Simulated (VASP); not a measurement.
Crystal: Fe3PdC.

```
Pd C Fe
1.0
     3.85525    0.00000    0.00000
     0.00000    3.85525    0.00000
     0.00000    0.00000    3.85525
Pd C Fe
1 1 3
Direct
  0.00000 0.00000 0.00000
  0.50000 0.50000 0.50000
  0.50000 0.50000 0.00000
  0.50000 0.00000 0.50000
  0.00000 0.50000 0.50000
```

Base run:

```yaml
Program: VASP 6.6.1
Functional: PBE
Potentials_or_basis: VASP PAW PBE potentials, release 64 (Pd, C, Fe)
Cutoff: 520 eV
k_mesh: 10 × 10 × 10
Occupations: gaussian, width 0.1 eV
Spin: no spin polarisation
```

Its results: band gap on the k mesh zero (bands 19 and 20 overlap by 0.69 eV); pressure -14.7 GPa.

**Question.** The run is repeated on the same cell with these changes: functional from PBE to r2SCAN. What comes out?

**Answer.** Band gap on the k mesh zero (bands 19 and 20 overlap by 0.80 eV); pressure -20.0 GPa.

Caveats: the cell stands under tension; the run has no spin polarisation; the PAW data sets were made with another functional, which shifts forces and pressure a little (at least some runs).

Wall-clock times with 5 atoms in the input: PBE single point, 46 s; r2SCAN single point, 2.8 min. They ran on one MPI rank of AMD EPYC 9R45 (Zen 5). Launch command: `mpirun -np 1 vasp_std > vasp.out`. Each time covers all that its run computed. The hosts were shared with other jobs, which can slow a run.
